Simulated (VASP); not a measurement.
# Si2PtN4 (I-42m) in VASP: single point with PBE

Aim: the single point of Si2PtN4 with PBE.

Everything below comes from runs of VASP 6.6.1. Logs are shortened: lines on timing, memory, paths and dates and some standing lists are left out, and cuts for length are marked.

**1. The cell of the first run**

Symmetry: I-42m, No. 121, tetragonal system. The conventional cell has a = 4.162 Å, b = 4.162 Å, c = 9.818 Å, α = 90.00°, β = 90.00°, γ = 90.00°. Si (site symmetry -4) has 4 N at 1.75 Å within 2.3 Å. Within 2.7 Å of Pt (site symmetry -42m) lie 4 N at 2.02 Å. Within 2.3 Å of N (site symmetry m) lie 2 Si at 1.75 Å and 1 Pt at 2.02 Å.

The cell was generated, and may not be a known phase.

**2. Single point, PBE**

INCAR

```
SYSTEM = Si2PtN4
PREC     = Accurate       ! precision mode
ENCUT    = 600            ! plane-wave cutoff, eV
EDIFF    = 1E-6           ! SCF threshold, eV
ISMEAR   = 0              ! smearing method
SIGMA    = 0.15           ! smearing width, eV
LREAL    = .FALSE.        ! projectors in reciprocal space
LASPH    = .TRUE.         ! aspherical terms in the spheres
NELM     = 120            ! most SCF steps
ALGO     = Normal         ! electronic algorithm
ISIF     = 2              ! what is computed and relaxed
LWAVE    = .FALSE.        ! write WAVECAR
LCHARG   = .FALSE.        ! write CHGCAR
GGA      = PE             ! functional
NBANDS   = 28             ! bands
GGA_COMPAT= .FALSE.
```

KPOINTS

```
Automatic mesh
0
G
  4 4 4
  0 0 0
```

POSCAR

```
Si2PtN4
1.0
   -2.0811156538      2.0811156538      4.9089021626
    2.0811156538     -2.0811156538      4.9089021626
    2.0811156538      2.0811156538     -4.9089021626
Si Pt N
2 1 4
Direct
    0.7500000000      0.2500000000      0.5000000000
    0.2500000000      0.7500000000      0.5000000000
    0.5000000000      0.5000000000      0.0000000000
    0.1189667499      0.5731301724      0.0000000000
    0.4268698276      0.4268698276      0.5458365775
    0.5731301724      0.1189667499      0.0000000000
    0.8810332501      0.8810332501      0.4541634225
```

Potentials or basis: VASP PAW PBE potentials, release 64 (Si, Pt, N).

Started as:

```
> cat potpaw_PBE.64/Si/POTCAR potpaw_PBE.64/Pt/POTCAR potpaw_PBE.64/N/POTCAR > POTCAR
> mpirun -np 1 vasp_std > vasp.out
```

OUTCAR:

```text
SYSTEM = Si2PtN4
   PREC = Accurate
   ENCUT = 600
   EDIFF = 1E-6
   ISMEAR = 0
   LREAL = .FALSE.
   LASPH = .TRUE.
   NELM = 120
   ISIF = 2
   GGA = PE

 ion  position               nearest neighbor table
   1  0.750  0.250  0.500-   5 1.75   4 1.75   7 1.75   6 1.75   2 2.94   2 2.94   2 2.94   2 2.94
                             3 3.22   3 3.22   3 3.22   3 3.22
   2  0.250  0.750  0.500-   5 1.75   6 1.75   7 1.75   4 1.75   1 2.94   1 2.94   1 2.94   1 2.94
                             3 3.22   3 3.22   3 3.22   3 3.22
   3  0.500  0.500  0.000-   4 2.02   5 2.02   6 2.02   7 2.02   2 3.22   1 3.22   1 3.22   2 3.22
                             1 3.22   2 3.22   2 3.22   1 3.22
   4  0.119  0.573  0.000-   2 1.75   1 1.75   3 2.02
   5  0.427  0.427  0.546-   1 1.75   2 1.75   3 2.02
   6  0.573  0.119  0.000-   1 1.75   2 1.75   3 2.02
   7  0.881  0.881  0.454-   1 1.75   2 1.75   3 2.02

  LATTYP: Found a body centered tetragonal cell.
 ALAT       =     4.1622313076
 C/A-ratio  =     2.3587839309

  Lattice vectors:

 A1 = (  -2.0811156538,   2.0811156538,   4.9089021626)
 A2 = (   2.0811156538,  -2.0811156538,   4.9089021626)
 A3 = (   2.0811156538,   2.0811156538,  -4.9089021626)

Analysis of symmetry for initial positions (statically):
=====================================================================
 Subroutine PRICEL returns:
 Original cell was already a primitive cell.

 Routine SETGRP: Setting up the symmetry group for a
 body centered tetragonal supercell.

 Subroutine GETGRP returns: Found  8 space group operations
 (whereof  8 operations were pure point group operations)
 out of a pool of 16 trial point group operations.

The static configuration has the point symmetry D_2d.

Analysis of symmetry for dynamics (positions and initial velocities):
=====================================================================
 Subroutine PRICEL returns:
 Original cell was already a primitive cell.

 Routine SETGRP: Setting up the symmetry group for a
 body centered tetragonal supercell.

 Subroutine GETGRP returns: Found  8 space group operations
 (whereof  8 operations were pure point group operations)
 out of a pool of 16 trial point group operations.

The dynamic configuration has the point symmetry D_2d.

 Subroutine INISYM returns: Found  8 space group operations
 (whereof  8 operations are pure point group operations),
 and found     1 'primitive' translations

----------------------------------------------------------------------------------------

                                     Primitive cell

  volume of cell :      85.0427

  direct lattice vectors                    reciprocal lattice vectors
    -2.081115654  2.081115654  4.908902163     0.000000000  0.240255749  0.101855768
     2.081115654 -2.081115654  4.908902163     0.240255749  0.000000000  0.101855768
     2.081115654  2.081115654 -4.908902163     0.240255749  0.240255749  0.000000000

  length of vectors
     5.723583246  5.723583246  5.723583246     0.260954828  0.260954828  0.339772939

  position of ions in fractional coordinates (direct lattice)
     0.750000000  0.250000000  0.500000000
     0.250000000  0.750000000  0.500000000
     0.500000000  0.500000000  0.000000000
     0.118966750  0.573130172  0.000000000
     0.426869828  0.426869828  0.545836577
     0.573130172  0.118966750  0.000000000
     0.881033250  0.881033250  0.454163423

  ion indices of the primitive-cell ions
   primitive index   ion index
                 1           1
                 2           2
                 3           3
                 4           4
                 5           5
                 6           6
                 7           7

----------------------------------------------------------------------------------------

 KPOINTS: Automatic mesh

Automatic generation of k-mesh.
 Grid dimensions read from file:
 generate k-points for:    4    4    4

 Generating k-lattice:

  Cartesian coordinates                     Fractional coordinates (reciprocal lattice)
     0.000000000  0.060063937  0.025463942     0.250000000  0.000000000  0.000000000
     0.060063937  0.000000000  0.025463942     0.000000000  0.250000000  0.000000000
     0.060063937  0.060063937  0.000000000     0.000000000  0.000000000  0.250000000

  Length of vectors
     0.065238707  0.065238707  0.084943235

  Shift w.r.t. Gamma in fractional coordinates (k-lattice)
     0.000000000  0.000000000  0.000000000

 Subroutine IBZKPT returns following result:
 ===========================================

 Found     13 irreducible k-points:

 Following reciprocal coordinates:
            Coordinates               Weight
  0.000000  0.000000  0.000000      1.000000
  0.250000 -0.000000  0.000000      8.000000
  0.500000 -0.000000  0.000000      4.000000
  0.250000  0.250000  0.000000      8.000000
  0.500000  0.250000  0.000000     16.000000
 -0.250000  0.250000  0.000000      4.000000
  0.500000  0.500000  0.000000      2.000000
  0.250000  0.250000  0.250000      2.000000
 -0.250000  0.250000  0.250000      4.000000
  0.500000  0.500000  0.250000      4.000000
 -0.250000  0.500000  0.250000      8.000000
 -0.250000 -0.250000  0.250000      2.000000
  0.500000  0.500000  0.500000      1.000000
   k-points           NKPTS =     13   k-points in BZ     NKDIM =     13   number of bands    NBANDS=     28
   number of dos      NEDOS =    301   number of ions     NIONS =      7
   total plane-waves  NPLWV = 110592
   dimension x,y,z NGX =    48 NGY =   48 NGZ =   48
   dimension x,y,z NGXF=    96 NGYF=   96 NGZF=   96
   ions per type =               2   1   4
   NGX,Y,Z   is equivalent  to a cutoff of  13.94, 13.94, 13.94 a.u.
   NGXF,Y,Z  is equivalent  to a cutoff of  27.88, 27.88, 27.88 a.u.
 SYSTEM =  Si2PtN4
   PREC   = accura    normal or accurate (medium, high low for compatibility)
   ISTART =      0    job   : 0-new  1-cont  2-samecut
   ICHARG =      2    charge: 1-file 2-atom 10-const
   ISPIN  =      1    spin polarized calculation?
   LNONCOLLINEAR =      F non collinear calculations
   LSORBIT =      F    spin-orbit coupling
   LASPH  =      T    aspherical Exc in radial PAW
   ENCUT  =  600.0 eV  44.10 Ry    6.64 a.u.  11.43 11.43 11.43*2*pi/ulx,y,z
   NELM   =    120;   NELMIN=  2; NELMDL= -5     # of ELM steps
   EDIFF  = 0.1E-05   stopping-criterion for ELM
   LREAL  =      F    real-space projection
   EDIFFG = 0.1E-04   stopping-criterion for IOM
   NSW    =      0    number of steps for IOM
   IBRION =     -1    ionic relax: 0-MD 1-quasi-New 2-CG
   NFREE  =      0    steps in history (QN), initial steepest desc. (CG)
   ISIF   =      2    stress and relaxation
   ISYM   =      2    0-nonsym 1-usesym 2-fastsym
   POTIM  = 0.5000    time-step for ionic-motion
   TEBEG  =    0.0;   TEEND  =   0.0 temperature during run
   PSTRESS=    0.0 pullay stress
   NELECT =      38.0000    total number of electrons
   NUPDOWN=      -1.0000    fix difference up-down
   EMIN   =  10.00;   EMAX   =-10.00  energy-range for DOS
   EFERMI =   0.00;   METHOD = LEGACY
   ISMEAR =     0;   SIGMA  =   0.15  broadening in eV -4-tet -1-fermi 0-gaus
   EFERMI_NEDOS =   21; number of points for ismear=-14 and -15
   IALGO  =     38    algorithm
   IMIX   =      4    mixing-type and parameters
     AMIX     =   0.40;   BMIX     =  1.00
     AMIX_MAG =   1.60;   BMIX_MAG =  1.00
  volume/ion in A,a.u.               =      12.15        81.99
  Fermi-wavevector in a.u.,A,eV,Ry     =   1.251576  2.365135 21.312731  1.566442
  Thomas-Fermi vector in A             =   2.385517
   LORBIT       =      0    0 simple, 1 ext, 2 COOP (PROOUT), +10 PAW based schemes
   GGA     = PE    functional components
   LHFCALC =     F    Hartree Fock is set to
   AEXX    =    0.0000 exact exchange contribution
   IVDW    =     0    specifies the selected vdW correction
   LEPSILON=     F    determine dielectric tensor
   LRPA    =     F    only Hartree local field effects (RPA)
 non-spin polarized calculation
 Gauss-broadening in eV      SIGMA  =   0.15
  energy-cutoff  :      600.00
  volume of cell :       85.04
 maximum number of plane-waves:      2856
 NGX is ok and might be reduce to    48
   NGX = 23   NGY = 23   NGZ = 23

 number of electron      38.0000001 magnetization

 Free energy of the ion-electron system (eV)
  ---------------------------------------------------
  ext. energy  EPLUGINS =         0.00000000
  ---------------------------------------------------
  free energy    TOTEN  =       -50.62220243 eV

  energy without entropy =      -50.61732479  energy(sigma->0) =      -50.61976361

 E-fermi :   6.2422     XC(G=0): -10.6711

 val. band max:        6.1499752294   @ k =   0.5000   0.5000   0.0000
 cond. band min:       6.4057035319   @ k =   0.5000   0.5000   0.2500
 fundamental gap:      0.2557283025
 Fermi energy:         6.2421919875

 k-point     1 :       0.0000    0.0000    0.0000
  band No.  band energies     occupation
      1     -12.0740      2.00000
      2      -8.8411      2.00000
      3      -8.8130      2.00000
      4      -8.8130      2.00000
      5      -3.0285      2.00000
      6      -1.3122      2.00000
[... 20 lines left out ...]
     27      15.3794      0.00000
     28      17.2565      0.00000

 k-point     2 :       0.2500   -0.0000    0.0000
  band No.  band energies     occupation
      1     -11.6963      2.00000
      2      -9.4540      2.00000
      3      -8.8766      2.00000
      4      -8.7943      2.00000
      5      -2.4970      2.00000
      6      -1.4343      2.00000
[... 20 lines left out ...]
     27      15.0296      0.00000
     28      15.4336      0.00000

 k-point     3 :       0.5000   -0.0000    0.0000
  band No.  band energies     occupation
      1     -10.7947      2.00000
      2     -10.5659      2.00000
      3      -8.9323      2.00000
      4      -8.7745      2.00000
      5      -1.8148      2.00000
      6      -1.7435      2.00000
[... 275 lines left out ...]
      3      -8.8001      2.00000
      4      -8.8001      2.00000
      5      -3.1712      2.00000
      6      -0.9636      2.00000
[... 20 lines left out ...]
     27      15.3253      0.00000
     28      16.1551      0.00000

 k-point    13 :       0.5000    0.5000    0.5000
  band No.  band energies     occupation
      1     -11.7769      2.00000
      2      -9.4495      2.00000
      3      -8.7870      2.00000
      4      -8.7870      2.00000
      5      -3.2914      2.00000
      6      -0.7271      2.00000
[... 20 lines left out ...]
     27      15.2946      0.00000
     28      15.9539      0.00000

------------------------ aborting loop because EDIFF is reached ----------------------------------------

  FORCE on cell =-STRESS in cart. coord.  units (eV):
  Direction    XX          YY          ZZ          XY          YZ          ZX
  --------------------------------------------------------------------------------------
  -------------------------------------------------------------------------------------
  Total       -0.0195483     -0.0195483      0.3410243      0.0000000      0.0000000      0.0000000
  in kB       -0.3682832     -0.3682832      6.4247934      0.0000000      0.0000000      0.0000000
  external PRESSURE =       1.8960756 kB  Pullay stress =       0.0000000 kB

 VOLUME and BASIS-vectors are now :
 -----------------------------------------------------------------------------
  energy-cutoff  :      600.00
  volume of cell :       85.04
      direct lattice vectors                 reciprocal lattice vectors
    -2.081115654  2.081115654  4.908902163     0.000000000  0.240255749  0.101855768
     2.081115654 -2.081115654  4.908902163     0.240255749  0.000000000  0.101855768
     2.081115654  2.081115654 -4.908902163     0.240255749  0.240255749  0.000000000

 POSITION                                       TOTAL-FORCE (eV/Angst)
 -----------------------------------------------------------------------------------
     -0.00000      2.08112      2.45445        -0.000000      0.000000      0.000000
      2.08112     -0.00000      2.45445        -0.000000      0.000000      0.000000
      0.00000      0.00000      4.90890        -0.000000      0.000000     -0.000000
      0.94517     -0.94517      3.39744         0.013709     -0.013709     -0.092090
      1.13595      1.13595      1.51147        -0.013709     -0.013709      0.092090
     -0.94517      0.94517      3.39744        -0.013709      0.013709     -0.092090
      0.94517      0.94517      6.42037         0.013709      0.013709      0.092090
 -----------------------------------------------------------------------------------
    total drift:                               -0.000000     -0.000000     -0.000000

  FREE ENERGIE OF THE ION-ELECTRON SYSTEM (eV)
  ---------------------------------------------------
  free  energy   TOTEN  =       -50.6222024331 eV

  energy  without entropy=      -50.6173247940  energy(sigma->0) =      -50.61976361
```

Wall time 90 s (1 thread of Intel Xeon 8481C, shared host); peak memory 0.33 GiB.

Results:

```
Free energy            : -50.6222 eV
Pressure               : 0.2 GPa
Largest force          : 0.094 eV/Å
Band gap on the k mesh : 0.26 eV (least direct gap 0.43 eV)
```

Forces in eV/Å, atoms in the order of the input:
```
Si   0.000  0.000  0.000
Si   0.000  0.000  0.000
Pt   0.000  0.000  0.000
N    0.014 -0.014 -0.092
N   -0.014 -0.014  0.092
N   -0.014  0.014 -0.092
N    0.014  0.014  0.092
```

Caveat: spin-orbit coupling is left out, which moves the levels of the heavy elements. A k mesh can miss the band edges.
